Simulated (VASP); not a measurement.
Input of a VASP 6.6.1 run:

INCAR

```
SYSTEM = Ca4AlO
ALGO = Normal
EDIFF = 1E-7
EDIFFG = -0.04
ENCUT = 1340
GGA = PE
GGA_COMPAT = .FALSE.
IBRION = 2
ISIF = 3
ISMEAR = 0
LASPH = .TRUE.
LCHARG = .FALSE.
LREAL = .FALSE.
LWAVE = .FALSE.
NELM = 120
NELMIN = 4
NSW = 90
PREC = Accurate
SIGMA = 0.1
```

KPOINTS

```
k-points
0
G
  3 3 4
  0 0 0
```

Contents of POSCAR:

```
Ca4AlO
1.0
    5.7836273100      0.0000000000      0.0000000000
   -2.8918136500      5.0087681800      0.0000000000
    0.0000000000      0.0000000000      4.3930206700
Ca Al O
4 1 1
Direct
    0.3333333300      0.6666666700      0.0000000000
    0.1676396500      0.3352793100      0.5000000000
    0.6647206900      0.8323603500      0.5000000000
    0.1676396500      0.8323603500      0.5000000000
    0.6666666700      0.3333333300      0.0000000000
    0.0000000000      0.0000000000      0.0000000000
```

Potentials or basis: VASP PAW PBE potentials, release 64 (Ca_sv, Al, O_h).

The run is started by

```bash
$ cat potpaw_PBE.64/Ca_sv/POTCAR potpaw_PBE.64/Al/POTCAR potpaw_PBE.64/O_h/POTCAR > POTCAR
$ mpirun -np 1 vasp_std > vasp.out
```

(1) What does it give for the relaxed cell?

(2) Estimate the relaxed volume.

## Answers

(1) a = 8.419 Å, b = 8.419 Å, c = 3.329 Å, α = 90.00°, β = 90.00°, γ = 120.00°.

(2) 34.06 Å³/atom.

Caveat: the k points lie up to 0.47 Å⁻¹ apart in the final cell, too coarse for converged energies and pressures of a metal; the volume moved by over 15 % at a fixed basis, so the end points are rough.

Timing: the PBE cell relaxation behind this (6 atoms in its input) took 22 min of wall time on one MPI rank of Intel Xeon Platinum 8488C (Sapphire Rapids). The host was shared, so the time is rough.
